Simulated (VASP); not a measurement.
Set up this calculation in VASP 6.6.1, as the native input.

```yaml
Task: single point
Functional: PBE
Potentials_or_basis: VASP PAW PBE potentials, release 64 (W_sv)
Cutoff: 520 eV
k_mesh: 11 × 11 × 1
Occupations: fermi-dirac, width 0.08 eV
Spin: no spin polarisation
Dipole_correction: no
Further_INCAR_settings: ALGO = Normal; EDIFF = 1e-06; NBANDS = 58
```

The structure of W lies in POSCAR:

```
W
1.0
    3.1834185694      0.0000000000      0.0000000000
    0.0000000000      3.1834185694      0.0000000000
    0.0000000000      0.0000000000     25.5503000000
W
7
Direct
    0.0000000000      0.0000000000      0.3192541729
    0.5000000000      0.5000000000      0.3745819726
    0.0000000000      0.0000000000      0.4382591146
    0.5000000000      0.5000000000      0.4999999999
    0.0000000000      0.0000000000      0.5617408847
    0.5000000000      0.5000000000      0.6254180276
    0.0000000000      0.0000000000      0.6807458277
```

These files were run (other wordings do the same):

INCAR

```
SYSTEM = W
  PREC = Accurate
  ENCUT = 520
  EDIFF = 1E-6
  ISMEAR = -1
  SIGMA = 0.08
  LREAL = .False.
  LASPH = .True.
  NELM = 100
  ALGO = Normal
  ISIF = 2
  LWAVE = .False.
  LCHARG = .True.
  GGA = PE
  LELF = .True.
  LVHAR = .True.
  NBANDS = 58
```

KPOINTS

```
regular mesh
0
Gamma
  11 11 1
  0 0 0
```

Potentials or basis: VASP PAW PBE potentials, release 64 (W_sv).

Run with:

```sh
$ cat potpaw_PBE.64/W_sv/POTCAR > POTCAR
$ mpirun -np 1 vasp_std > vasp.out
```

It gave:

```yaml
Largest_force: 0.045 eV/Å
Band_gap_on_the_k_mesh: zero (bands 49 and 50 overlap by 1.80 eV)
```

Caveat: there is no dipole correction, which matters where the two faces differ; spin-orbit coupling is left out, which moves the levels of the heavy elements.

Wall time 19 min on 1 thread of Intel Xeon 8259CL, on a shared host, peak memory 0.45 GiB.
